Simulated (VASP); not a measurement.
# Si24NO46 (a cell with a defect) in VASP: a series of runs, part 4 of 4

VASP 6.6.1. Earlier steps stand in the parts before.

## 6. Single point, PBEsol, collinear spin

File INCAR:

```
ALGO = Normal
EDIFF = 1E-6
ENCUT = 520
GGA = PS
ISIF = 2
ISMEAR = -1
ISPIN = 2
ISYM = 0
LASPH = T
LCHARG = F
LORBIT = 11
LREAL = Auto
LUSENCCL = F
LWAVE = F
MAGMOM = 0 0 0 0.5 0 0 0 0 0 0 0 0 0.5 0 0 0 0 0.5 0 0 0 0 0 0 0 0 0 0 0 0 0 0 0 0 0 0 0 0 0 0 0 0 0 0 0 0 0 0 0 0 0 0 0 0 0 0 0 0 0 0 0 0 0 0 0 0 0 0 0 0 0.5
NBANDS = 234
NELECT = 378.0
NELM = 150
PREC = Accurate
SIGMA = 0.05
```

File KPOINTS:

```
Automatic mesh
0
Gamma
  1 1 1
  0.25 0.25 0.25
```

File POSCAR:

```
Si24NO46
1.0
    9.9016390000      0.0000000000      0.0000000000
   -4.9508190000      8.5750710000      0.0000000000
    0.0000000000      0.0000000000     10.8858800000
Si O N
24 46 1
Direct
    0.2387730000      0.9985330000      0.1703010000
    0.2342520000      0.9959270000      0.6689690000
    0.2382490000      0.4997160000      0.1681890000
    0.2479630000      0.4684660000      0.6479270000
    0.7461930000      0.0097900000      0.1665200000
    0.7336450000      0.0007810000      0.6654030000
    0.7309790000      0.4994630000      0.1667540000
    0.7286090000      0.4997080000      0.6659230000
    0.0023960000      0.2407460000      0.3413610000
    0.0004730000      0.2375410000      0.8303560000
    0.9989350000      0.7318910000      0.3338080000
    0.9943930000      0.7342450000      0.8351200000
    0.4933920000      0.2483510000      0.3427310000
    0.4981370000      0.2327760000      0.8340180000
    0.5066970000      0.7459680000      0.3287350000
    0.4962070000      0.7247570000      0.8247700000
    0.2598510000      0.2582190000      0.0015950000
    0.2758070000      0.2828600000      0.5160880000
    0.2621200000      0.7607320000      0.9987470000
    0.2659940000      0.7541980000      0.4966610000
    0.7707660000      0.2743110000      0.9979600000
    0.7552070000      0.2641010000      0.4978810000
    0.7619970000      0.7659580000      0.0018300000
    0.7671710000      0.7685070000      0.5001770000
    0.2005820000      0.1229220000      0.1045590000
    0.2078600000      0.1303340000      0.6118380000
    0.2051580000      0.6280520000      0.1045080000
    0.2244930000      0.6046200000      0.5815940000
    0.7229280000      0.1460540000      0.1063670000
    0.7012960000      0.1310050000      0.6047230000
    0.7033480000      0.6360610000      0.1100000000
    0.7045960000      0.6370290000      0.6075680000
    0.3624470000      0.0799180000      0.2795620000
    0.3700160000      0.0683320000      0.7741650000
    0.3740210000      0.5826650000      0.2706680000
    0.3784850000      0.5608010000      0.7581300000
    0.8751510000      0.0778660000      0.2755320000
    0.8599930000      0.0750650000      0.7761060000
    0.8622300000      0.5716100000      0.2745300000
    0.8615540000      0.5742320000      0.7729680000
    0.4209170000      0.2874030000      0.9401660000
    0.4323000000      0.8093600000      0.4302710000
    0.4145370000      0.7783620000      0.9288670000
    0.9190210000      0.2989000000      0.4385280000
    0.9315020000      0.3069710000      0.9327380000
    0.9279260000      0.7924610000      0.4412450000
    0.9229710000      0.7921390000      0.9430880000
    0.1304210000      0.2193350000      0.4143430000
    0.1263820000      0.2026080000      0.8966160000
    0.1300610000      0.6998760000      0.3933310000
    0.1261200000      0.7046540000      0.8961280000
    0.6275760000      0.2068540000      0.3900710000
    0.6335290000      0.2080550000      0.8951460000
    0.6388210000      0.7184530000      0.3917260000
    0.6314020000      0.7066220000      0.8941420000
    0.0788210000      0.3697310000      0.2319940000
    0.0812560000      0.3622760000      0.7207500000
    0.0746080000      0.8611180000      0.2256900000
    0.0703440000      0.8691120000      0.7318820000
    0.5702340000      0.3612340000      0.2198720000
    0.5695800000      0.3682680000      0.7304460000
    0.5807950000      0.8755450000      0.2207260000
    0.5719520000      0.8616050000      0.7215850000
    0.2931050000      0.4210330000      0.0631200000
    0.3000410000      0.9234590000      0.0645470000
    0.2823610000      0.9024900000      0.5718360000
    0.7964830000      0.4359920000      0.0562290000
    0.7892650000      0.4259120000      0.5623730000
    0.7986600000      0.9321380000      0.0587060000
    0.7998320000      0.9316700000      0.5609440000
    0.4420110000      0.3279880000      0.4513790000
```

Potentials or basis: VASP PAW PBE potentials, release 64 (Si, O, N).

On the command line:

```
cat potpaw_PBE.64/Si/POTCAR potpaw_PBE.64/O/POTCAR potpaw_PBE.64/N/POTCAR > POTCAR
mpirun -np 1 vasp_std > vasp.out
```

It took 10 min on 1 × NVIDIA H100 80GB with 1 thread of AMD EPYC 7R13 (Zen 3), shared host; peak memory 2.9 GiB.

The run converged. Its results:

- Free energy: -577.1266 eV
- Largest force: 0.068 eV/Å
- Net moment: 0.00 μB per cell
- Valence electrons inside the program's atomic spheres: Si 1.64, 1.65, 1.60, 1.66, 1.63 (each value once); O 5.23, 5.20, 5.22, 5.21, 5.24 (each value once); N 3.88

Forces in eV/Å, atoms in the order of the input:
```
Si  -0.013 -0.012 -0.021
Si   0.005 -0.021 -0.006
Si  -0.007 -0.002 -0.009
Si   0.038 -0.037 -0.036
Si  -0.021  0.000 -0.019
Si  -0.015 -0.005  0.021
Si  -0.008  0.009 -0.012
Si  -0.019  0.003  0.006
Si   0.003 -0.007 -0.028
Si  -0.001 -0.016  0.006
Si   0.009 -0.017  0.004
Si   0.008 -0.023  0.005
Si  -0.037  0.000  0.015
Si   0.005 -0.015  0.002
Si   0.014 -0.018 -0.016
Si  -0.012 -0.015 -0.003
Si   0.003  0.020 -0.006
Si  -0.015  0.025  0.033
Si   0.014  0.005 -0.010
Si  -0.017  0.020  0.029
Si   0.009  0.014 -0.009
Si  -0.005  0.016  0.032
Si   0.002  0.009 -0.002
Si   0.008  0.009  0.009
O   -0.015 -0.002  0.019
O   -0.048  0.045 -0.013
O   -0.019  0.007  0.015
O   -0.002 -0.016  0.008
O   -0.011  0.010  0.011
O   -0.022  0.021 -0.007
O   -0.017  0.006  0.015
O   -0.021  0.014  0.006
O    0.029  0.011  0.038
O    0.003 -0.024  0.006
O    0.006 -0.011  0.018
O    0.000 -0.038 -0.014
O    0.018 -0.008  0.021
O    0.006 -0.018  0.007
O    0.007 -0.017  0.011
O    0.000 -0.020  0.004
O    0.017  0.006  0.013
O    0.021  0.022  0.006
O    0.011  0.004  0.009
O    0.014  0.011  0.011
O    0.017  0.009  0.009
O    0.018  0.005  0.007
O    0.018  0.006  0.010
O    0.048  0.000  0.033
O    0.013 -0.010 -0.011
O    0.014 -0.008 -0.010
O    0.015 -0.005 -0.009
O    0.001 -0.026 -0.033
O    0.016 -0.011 -0.008
O    0.010 -0.008 -0.005
O    0.019  0.000 -0.004
O   -0.025 -0.023  0.005
O   -0.008  0.013 -0.031
O   -0.016  0.003 -0.016
O   -0.013  0.008 -0.013
O   -0.033 -0.043  0.004
O   -0.020 -0.001 -0.009
O   -0.019  0.001 -0.012
O   -0.014 -0.002 -0.009
O   -0.002  0.015 -0.006
O   -0.003  0.025  0.001
O    0.011  0.000 -0.011
O   -0.003  0.029 -0.001
O    0.007  0.007 -0.025
O   -0.002  0.025 -0.005
O    0.001  0.021 -0.020
N    0.026  0.021  0.001
```

Levels at points of the mesh, in eV from the Fermi level:
Spin up:
```csv
k point,band 187,band 188,band 189,band 190,band 191,band 192
"(0.25, 0.25, 0.25)",-2.46,-1.57,-1.20,3.08,3.43,3.73
```
Spin down:
```tsv
k point	band 187	band 188	band 189	band 190	band 191	band 192
(0.25, 0.25, 0.25)	-2.46	-1.57	-1.20	3.08	3.43	3.73
```

Caveat: the cell carries a net charge on a neutralising background, which shifts energy and pressure; the cell is charged against a uniform background, so pressure and absolute levels hang on convention; the PAW data sets were made with another functional, which shifts forces and pressure a little.

## 7. Single point, r2SCAN, collinear spin

File POSCAR:

```
Si24NO46
1.0
    9.9016390000      0.0000000000      0.0000000000
   -4.9508190000      8.5750710000      0.0000000000
    0.0000000000      0.0000000000     10.8858800000
Si O N
24 46 1
Direct
    0.2353980000      0.9969120000      0.1666350000
    0.2377050000      0.9938140000      0.6703280000
    0.2391840000      0.5006640000      0.1670920000
    0.2429710000      0.4706290000      0.6518680000
    0.7443530000      0.0067980000      0.1648670000
    0.7348030000      0.9997090000      0.6671560000
    0.7326130000      0.5022960000      0.1672060000
    0.7319390000      0.5025230000      0.6678730000
    0.9983350000      0.2411580000      0.3364280000
    0.9992880000      0.2352630000      0.8325700000
    0.9991330000      0.7333980000      0.3336450000
    0.9970280000      0.7363550000      0.8358630000
    0.4918550000      0.2427330000      0.3370440000
    0.5008700000      0.2343870000      0.8340700000
    0.5065470000      0.7429410000      0.3290210000
    0.4973740000      0.7243810000      0.8248470000
    0.2624360000      0.2605480000      0.0001250000
    0.2636560000      0.2835010000      0.5201280000
    0.2649790000      0.7622210000      0.9980500000
    0.2662010000      0.7536800000      0.4954480000
    0.7703650000      0.2724990000      0.9996570000
    0.7549930000      0.2645980000      0.5027060000
    0.7623330000      0.7655350000      0.0001680000
    0.7684430000      0.7696350000      0.5005610000
    0.2016840000      0.1253250000      0.1037150000
    0.2193800000      0.1320860000      0.6073360000
    0.2088880000      0.6316140000      0.1054480000
    0.2202240000      0.6022740000      0.5800730000
    0.7187640000      0.1436450000      0.1083710000
    0.7055880000      0.1337240000      0.6093690000
    0.7031900000      0.6364760000      0.1095550000
    0.7062760000      0.6380000000      0.6080830000
    0.3591430000      0.0782750000      0.2778800000
    0.3720610000      0.0692230000      0.7751900000
    0.3728600000      0.5777860000      0.2727280000
    0.3762000000      0.5600900000      0.7585530000
    0.8756970000      0.0758740000      0.2728580000
    0.8607310000      0.0717740000      0.7782790000
    0.8611290000      0.5719950000      0.2763940000
    0.8635440000      0.5754700000      0.7749180000
    0.4244560000      0.2897590000      0.9402860000
    0.4325210000      0.8069540000      0.4304220000
    0.4177870000      0.7792880000      0.9294380000
    0.9111770000      0.2960210000      0.4324080000
    0.9320250000      0.3039490000      0.9367190000
    0.9297540000      0.7954380000      0.4411940000
    0.9252160000      0.7931710000      0.9441040000
    0.1309020000      0.2261550000      0.4119560000
    0.1306890000      0.2047930000      0.8937890000
    0.1314100000      0.7024150000      0.3919740000
    0.1297010000      0.7066630000      0.8947180000
    0.6139990000      0.2023520000      0.4037700000
    0.6367090000      0.2100830000      0.8941940000
    0.6375250000      0.7142220000      0.3932050000
    0.6323220000      0.7036580000      0.8918200000
    0.0774740000      0.3703570000      0.2286910000
    0.0762890000      0.3597170000      0.7210960000
    0.0727130000      0.8608340000      0.2238620000
    0.0716750000      0.8713760000      0.7315670000
    0.5697310000      0.3653460000      0.2238250000
    0.5701280000      0.3673140000      0.7274270000
    0.5805360000      0.8719810000      0.2208820000
    0.5719650000      0.8596990000      0.7205220000
    0.2947740000      0.4227730000      0.0620840000
    0.3011180000      0.9252350000      0.0627740000
    0.2855570000      0.9020420000      0.5723960000
    0.7942820000      0.4330530000      0.0592440000
    0.7914510000      0.4287770000      0.5627430000
    0.7965430000      0.9315740000      0.0555100000
    0.8007730000      0.9333570000      0.5601330000
    0.4358330000      0.3275700000      0.4482700000
```

File INCAR.step1:

```
SYSTEM = Si24NO46
PREC = Accurate ; ENCUT = 520
ISMEAR = -1 ; SIGMA = 0.05
LREAL = Auto ; LASPH = .TRUE.
NELM = 150 ; ISPIN = 2
MAGMOM = 0 0 0 0.25 0 0 0 0 0 0 0 0 0.25 0 0 0 0 0.25 0 0 0 0 0 0 0 0 0 0 0 0 0 0 0 0 0 0 0 0 0 0 0 0 0 0 0 0 0 0 0 0 0 0 0 0 0 0 0 0 0 0 0 0 0 0 0 0 0 0 0 0 0.25 ; ISYM = 0
NBANDS = 234 ; GGA = PE
ALGO = Normal ; EDIFF = 1E-4
LWAVE = .TRUE. ; LCHARG = .FALSE.
LUSENCCL = .FALSE.
```

File INCAR.step2:

```
SYSTEM = Si24NO46
PREC = Accurate ; ENCUT = 520
EDIFF = 1E-7 ; ISMEAR = -1
SIGMA = 0.05 ; LREAL = Auto
LASPH = .TRUE. ; NELM = 150
ALGO = Normal ; ISIF = 2
LWAVE = .FALSE. ; LCHARG = .FALSE.
ISPIN = 2 ; MAGMOM = 0 0 0 0.25 0 0 0 0 0 0 0 0 0.25 0 0 0 0 0.25 0 0 0 0 0 0 0 0 0 0 0 0 0 0 0 0 0 0 0 0 0 0 0 0 0 0 0 0 0 0 0 0 0 0 0 0 0 0 0 0 0 0 0 0 0 0 0 0 0 0 0 0 0.25
LORBIT = 11 ; METAGGA = R2SCAN
LMIXTAU = .TRUE. ; ISYM = 0
NBANDS = 234 ; ISTART = 1
LUSENCCL = .FALSE.
```

KPOINTS is that of step 6.

On the command line:

```
cat potpaw_PBE.64/Si/POTCAR potpaw_PBE.64/O/POTCAR potpaw_PBE.64/N/POTCAR > POTCAR
cp INCAR.step1 INCAR
mpirun -np 1 vasp_std > vasp.out
cp INCAR.step2 INCAR
mpirun -np 1 vasp_std > vasp.out
```

Run time: 19 min. Hardware: 1 × NVIDIA H100 80GB with 1 thread of AMD EPYC 7R13 (Zen 3), shared host; peak memory 3.2 GiB.

Results (log left out):

- Free energy: -701.7997 eV
- Pressure: -2.7 GPa
- Largest force: 0.364 eV/Å
- Band gap on the k mesh: 1.87 eV
- Net moment: 1.00 μB per cell
- Site moments: Si -0.00, +0.00, -0.01 (each value once); O +0.00, +0.04, -0.00, +0.02, +0.03 (each value once); N +0.58 μB
- Valence electrons inside the program's atomic spheres: Si 1.61, 1.62, 1.59, 1.63, 1.60 (each value once); O 5.28, 5.26, 5.27, 5.25, 5.29 (each value once); N 3.77

Forces on the atoms (eV/Å):
```
Si  -0.069 -0.004  0.006
Si  -0.074  0.024 -0.032
Si  -0.073 -0.015 -0.013
Si  -0.150  0.069  0.080
Si  -0.046 -0.006 -0.016
Si  -0.052  0.011  0.010
Si  -0.038 -0.041 -0.001
Si   0.005  0.014  0.037
Si   0.024 -0.002  0.054
Si   0.017 -0.023  0.000
Si   0.031 -0.049  0.001
Si   0.017 -0.027  0.010
Si   0.279 -0.149 -0.180
Si   0.025 -0.050  0.016
Si   0.006  0.009 -0.020
Si   0.015 -0.024  0.001
Si   0.017  0.027 -0.007
Si  -0.187 -0.251  0.077
Si   0.029 -0.006 -0.016
Si   0.006  0.034  0.019
Si   0.013  0.053  0.008
Si   0.037  0.007 -0.069
Si   0.038  0.047 -0.004
Si   0.038  0.059  0.001
O    0.159  0.042 -0.063
O    0.134  0.039 -0.057
O    0.156  0.027 -0.074
O    0.096  0.068 -0.032
O    0.141  0.007 -0.095
O    0.142  0.021 -0.075
O    0.148  0.023 -0.091
O    0.145  0.007 -0.086
O   -0.083  0.128 -0.062
O   -0.099  0.133 -0.068
O   -0.073  0.113 -0.058
O   -0.088  0.101 -0.050
O   -0.105  0.120 -0.078
O   -0.068  0.124 -0.101
O   -0.082  0.129 -0.085
O   -0.090  0.127 -0.078
O   -0.059 -0.141 -0.079
O   -0.022 -0.195 -0.075
O   -0.053 -0.117 -0.049
O   -0.028 -0.153 -0.045
O   -0.051 -0.168 -0.066
O   -0.066 -0.148 -0.079
O   -0.066 -0.152 -0.098
O   -0.040  0.129  0.034
O   -0.052  0.147  0.077
O   -0.052  0.138  0.071
O   -0.049  0.146  0.076
O   -0.058  0.181  0.063
O   -0.059  0.146  0.079
O   -0.059  0.129  0.079
O   -0.054  0.132  0.072
O    0.148 -0.007  0.067
O    0.143 -0.056  0.095
O    0.145 -0.006  0.091
O    0.157 -0.059  0.096
O    0.099  0.004  0.140
O    0.153 -0.011  0.061
O    0.156 -0.022  0.096
O    0.150 -0.013  0.078
O   -0.097 -0.112  0.071
O   -0.114 -0.110  0.058
O   -0.072 -0.090  0.025
O   -0.083 -0.120  0.073
O   -0.133 -0.118  0.080
O   -0.098 -0.125  0.099
O   -0.112 -0.139  0.077
N   -0.020 -0.009 -0.074
```

Stress tensor (GPa, compression positive):
```
-1.99  0.22 -0.12
 0.22 -3.34 -0.70
-0.12 -0.70 -2.64
```

Levels at points of the mesh, in eV from the valence-band top:
Spin up:
```csv
k point,band 186,band 187,band 188,band 189,band 190,band 191,band 192,band 193
"(0.25, 0.25, 0.25)",-0.95,-0.87,-0.44,-0.26,6.27,6.42,6.76,7.07
```
Spin down:
```tsv
k point	band 186	band 187	band 188	band 189	band 190	band 191
(0.25, 0.25, 0.25)	-0.94	-0.28	-0.01	1.88	6.29	6.52
```

Caveat: the PAW data sets were made with another functional, which shifts forces and pressure a little.
